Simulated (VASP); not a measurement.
# PbS in VASP: a series of runs, part 2 of 2

VASP 6.6.1. Earlier steps stand in the parts before.

### 3 Single point, PBE+D3(BJ)

The input, INCAR:

```
SYSTEM = PbS
  PREC = Accurate
  ENCUT = 520
  EDIFF = 1E-6
  ISMEAR = 0
  SIGMA = 0.02
  LREAL = .False.
  LASPH = .True.
  NELM = 100
  ALGO = Normal
  ISIF = 2
  LWAVE = .False.
  LCHARG = .True.
  GGA = PE
  IVDW = 12
  LELF = .True.
  LVHAR = .True.
  NBANDS = 28
```

The input, KPOINTS:

```
regular mesh
0
Gamma
  8 8 6
  0 0 0
```

The input, POSCAR:

```
PbS
1.0
    2.9614765906     -2.9670407650      0.1816209094
    2.9614765906      2.9670407650      0.1816209094
   -0.3633243834      0.0000000000      5.9243021867
Pb S
2 2
Direct
    0.7499985624      0.7499985624      0.7499493819
    0.2500014376      0.2500014376      0.2500506181
    0.2500053618      0.2500053618      0.7498459578
    0.7499946382      0.7499946382      0.2501540422
```

Potentials or basis: VASP PAW PBE potentials, release 64 (Pb_d, S).

Run with:

```sh
$ cat potpaw_PBE.64/Pb_d/POTCAR potpaw_PBE.64/S/POTCAR > POTCAR
$ mpirun -np 1 vasp_std > vasp.out
```

OUTCAR:

```text
SYSTEM = PbS
   PREC = Accurate
   ENCUT = 520
   EDIFF = 1E-6
   ISMEAR = 0
   LREAL = .False.
   LASPH = .True.
   NELM = 100
   ISIF = 2
   GGA = PE
   IVDW = 12
 IVDW          = 12

 ion  position               nearest neighbor table
   1  0.750  0.750  0.750-   4 2.97   3 2.97   3 2.97   3 2.97   3 2.97   4 2.97
   2  0.250  0.250  0.250-   3 2.97   4 2.97   4 2.97   4 2.97   4 2.97   3 2.97
   3  0.250  0.250  0.750-   2 2.97   1 2.97   1 2.97   1 2.97   1 2.97   2 2.97
   4  0.750  0.750  0.250-   1 2.97   2 2.97   2 2.97   2 2.97   2 2.97   1 2.97

  LATTYP: Found a simple tetragonal cell.
 ALAT       =     4.1960291530
 C/A-ratio  =     1.4145356135

  Lattice vectors:

 A1 = (   2.9614765906,  -2.9670407650,   0.1816209094)
 A2 = (   2.9614765906,   2.9670407650,   0.1816209094)
 A3 = (  -0.3633243834,   0.0000000000,   5.9243021867)

Analysis of symmetry for initial positions (statically):
=====================================================================
 Subroutine PRICEL returns:
 Original cell was already a primitive cell.

 Routine SETGRP: Setting up the symmetry group for a
 simple tetragonal supercell.

 Subroutine GETGRP returns: Found  4 space group operations
 (whereof  4 operations were pure point group operations)
 out of a pool of 16 trial point group operations.

The static configuration has the point symmetry C_2h.

Analysis of symmetry for dynamics (positions and initial velocities):
=====================================================================
 Subroutine PRICEL returns:
 Original cell was already a primitive cell.

 Routine SETGRP: Setting up the symmetry group for a
 simple tetragonal supercell.

 Subroutine GETGRP returns: Found  4 space group operations
 (whereof  4 operations were pure point group operations)
 out of a pool of 16 trial point group operations.

The dynamic configuration has the point symmetry C_2h.

 Subroutine INISYM returns: Found  4 space group operations
 (whereof  4 operations are pure point group operations),
 and found     1 'primitive' translations

----------------------------------------------------------------------------------------

                                     Primitive cell

  volume of cell :     104.5031

  direct lattice vectors                    reciprocal lattice vectors
     2.961476591 -2.967040765  0.181620909     0.168202071 -0.168518076  0.010315462
     2.961476591  2.967040765  0.181620909     0.168202071  0.168518076  0.010315462
    -0.363324383  0.000000000  5.924302187    -0.010313118  0.000000000  0.168163770

  length of vectors
     4.196029153  4.196029153  5.935432672     0.238320556  0.238320556  0.168479714

  position of ions in fractional coordinates (direct lattice)
     0.749998562  0.749998562  0.749949382
     0.250001438  0.250001438  0.250050618
     0.250005362  0.250005362  0.749845958
     0.749994638  0.749994638  0.250154042

  ion indices of the primitive-cell ions
   primitive index   ion index
                 1           1
                 2           2
                 3           3
                 4           4

----------------------------------------------------------------------------------------

 KPOINTS: regular mesh

Automatic generation of k-mesh.
 Grid dimensions read from file:
 generate k-points for:    8    8    6

 Generating k-lattice:

  Cartesian coordinates                     Fractional coordinates (reciprocal lattice)
     0.021025259 -0.021064759  0.001289433     0.125000000  0.000000000 -0.000000000
     0.021025259  0.021064759  0.001289433     0.000000000  0.125000000 -0.000000000
    -0.001718853  0.000000000  0.028027295     0.000000000  0.000000000  0.166666667

  Length of vectors
     0.029790069  0.029790069  0.028079952

  Shift w.r.t. Gamma in fractional coordinates (k-lattice)
     0.000000000  0.000000000  0.000000000

 Subroutine IBZKPT returns following result:
 ===========================================

 Found    114 irreducible k-points:

 Following reciprocal coordinates:
            Coordinates               Weight
  0.000000  0.000000  0.000000      1.000000
  0.125000 -0.000000 -0.000000      4.000000
  0.250000 -0.000000 -0.000000      4.000000
  0.375000  0.000000 -0.000000      4.000000
  0.500000 -0.000000 -0.000000      2.000000
  0.125000  0.125000 -0.000000      2.000000
[... 16 lines left out ...]
  0.125000  0.000000  0.166667      4.000000
 -0.125000 -0.000000  0.166667      4.000000
 [... further k-points ...]
   k-points           NKPTS =    114   k-points in BZ     NKDIM =    114   number of bands    NBANDS=     28
   number of dos      NEDOS =    301   number of ions     NIONS =      4
   total plane-waves  NPLWV =  49152
   dimension x,y,z NGX =    32 NGY =   32 NGZ =   48
   dimension x,y,z NGXF=    64 NGYF=   64 NGZF=   96
   ions per type =               2   2
   NGX,Y,Z   is equivalent  to a cutoff of  12.68, 12.68, 13.44 a.u.
   NGXF,Y,Z  is equivalent  to a cutoff of  25.36, 25.36, 26.89 a.u.
 SYSTEM =  PbS
   PREC   = accura    normal or accurate (medium, high low for compatibility)
   ISTART =      0    job   : 0-new  1-cont  2-samecut
   ICHARG =      2    charge: 1-file 2-atom 10-const
   ISPIN  =      1    spin polarized calculation?
   LNONCOLLINEAR =      F non collinear calculations
   LSORBIT =      F    spin-orbit coupling
   LASPH  =      T    aspherical Exc in radial PAW
   ENCUT  =  520.0 eV  38.22 Ry    6.18 a.u.   7.80  7.80 11.04*2*pi/ulx,y,z
   NELM   =    100;   NELMIN=  2; NELMDL= -5     # of ELM steps
   EDIFF  = 0.1E-05   stopping-criterion for ELM
   LREAL  =      F    real-space projection
   EDIFFG = 0.1E-04   stopping-criterion for IOM
   NSW    =      0    number of steps for IOM
   IBRION =     -1    ionic relax: 0-MD 1-quasi-New 2-CG
   NFREE  =      0    steps in history (QN), initial steepest desc. (CG)
   ISIF   =      2    stress and relaxation
   ISYM   =      2    0-nonsym 1-usesym 2-fastsym
   POTIM  = 0.5000    time-step for ionic-motion
   TEBEG  =    0.0;   TEEND  =   0.0 temperature during run
   PSTRESS=    0.0 pullay stress
   NELECT =      40.0000    total number of electrons
   NUPDOWN=      -1.0000    fix difference up-down
   EMIN   =  10.00;   EMAX   =-10.00  energy-range for DOS
   EFERMI =   0.00;   METHOD = LEGACY
   ISMEAR =     0;   SIGMA  =   0.02  broadening in eV -4-tet -1-fermi 0-gaus
   EFERMI_NEDOS =   21; number of points for ismear=-14 and -15
   IALGO  =     38    algorithm
   IMIX   =      4    mixing-type and parameters
     AMIX     =   0.40;   BMIX     =  1.00
     AMIX_MAG =   1.60;   BMIX_MAG =  1.00
  volume/ion in A,a.u.               =      26.13       176.31
  Fermi-wavevector in a.u.,A,eV,Ry     =   1.188644  2.246211 19.223317  1.412874
  Thomas-Fermi vector in A             =   2.324769
   LORBIT       =      0    0 simple, 1 ext, 2 COOP (PROOUT), +10 PAW based schemes
   GGA     = PE    functional components
   LHFCALC =     F    Hartree Fock is set to
   AEXX    =    0.0000 exact exchange contribution
   IVDW    =    12    specifies the selected vdW correction
   LEPSILON=     F    determine dielectric tensor
   LRPA    =     F    only Hartree local field effects (RPA)
 non-spin polarized calculation
 Gauss-broadening in eV      SIGMA  =   0.02
  energy-cutoff  :      520.00
  volume of cell :      104.50
 maximum number of plane-waves:      2848
   NGX = 15   NGY = 15   NGZ = 23

 number of electron      39.9999994 magnetization

 Free energy of the ion-electron system (eV)
  ---------------------------------------------------
  ext. energy  EPLUGINS =         0.00000000
  ---------------------------------------------------
  free energy    TOTEN  =       -17.51313769 eV

  energy without entropy =      -17.51313769  energy(sigma->0) =      -17.51313769

 E-fermi :   5.9044     XC(G=0):  -9.6750

 val. band max:        5.8017174652   @ k =   0.5000  -0.0000   0.5000
 cond. band min:       6.1709875994   @ k =   0.5000  -0.0000   0.5000
 fundamental gap:      0.3692701341
 Fermi energy:         5.9044191564

 k-point     1 :       0.0000    0.0000    0.0000
  band No.  band energies     occupation
      1     -11.1570      2.00000
      2     -11.0451      2.00000
      3     -11.0201      2.00000
      4     -11.0201      2.00000
      5     -11.0199      2.00000
      6     -11.0037      2.00000
[... 733 lines left out ...]
     27      11.4237      0.00000
     28      12.4496      0.00000

 [... further k-points ...]

------------------------ aborting loop because EDIFF is reached ----------------------------------------

 Edisp (eV)   -1.38663

 E8    (eV) :    -0.6244

  FORCE on cell =-STRESS in cart. coord.  units (eV):
  Direction    XX          YY          ZZ          XY          YZ          ZX
  --------------------------------------------------------------------------------------
  -------------------------------------------------------------------------------------
  Total      -0.04611    -0.04613    -0.04601     0.00000     0.00000    -0.00003
  in kB      -0.70698    -0.70721    -0.70534     0.00000     0.00000    -0.00039
  external pressure =       -0.71 kB  Pullay stress =        0.00 kB

 VOLUME and BASIS-vectors are now :
 -----------------------------------------------------------------------------
  energy-cutoff  :      520.00
  volume of cell :      104.50
      direct lattice vectors                 reciprocal lattice vectors
     2.961476591 -2.967040765  0.181620909     0.168202071 -0.168518076  0.010315462
     2.961476591  2.967040765  0.181620909     0.168202071  0.168518076  0.010315462
    -0.363324383  0.000000000  5.924302187    -0.010313118  0.000000000  0.168163770

 POSITION                                       TOTAL-FORCE (eV/Angst)
 -----------------------------------------------------------------------------------
      4.16973      0.00000      4.71536        -0.000006      0.000000      0.000690
      1.38990      0.00000      1.57219         0.000006      0.000000     -0.000690
      1.20833      0.00000      4.53313        -0.000117      0.000000      0.001211
      4.35130      0.00000      1.75442         0.000117      0.000000     -0.001211
 -----------------------------------------------------------------------------------
    total drift:                                0.000000      0.000000     -0.000000

  FREE ENERGIE OF THE ION-ELECTRON SYSTEM (eV)
  ---------------------------------------------------
  free  energy   TOTEN  =       -18.8997696089 eV

  energy  without entropy=      -18.8997696089  energy(sigma->0) =      -18.89976961
```

Wall time 2.3 min (1 thread of Intel Xeon Platinum 8488C (Sapphire Rapids), shared host); peak memory 0.4 GiB.

Results:

```yaml
Free_energy: -18.8998 eV
Pressure: -0.1 GPa
Band_gap_on_the_k_mesh: 0.37 eV
Dispersion_energy_per_atom: -0.347 eV
```

Caveat: spin-orbit coupling is left out, which moves the levels of the heavy elements.
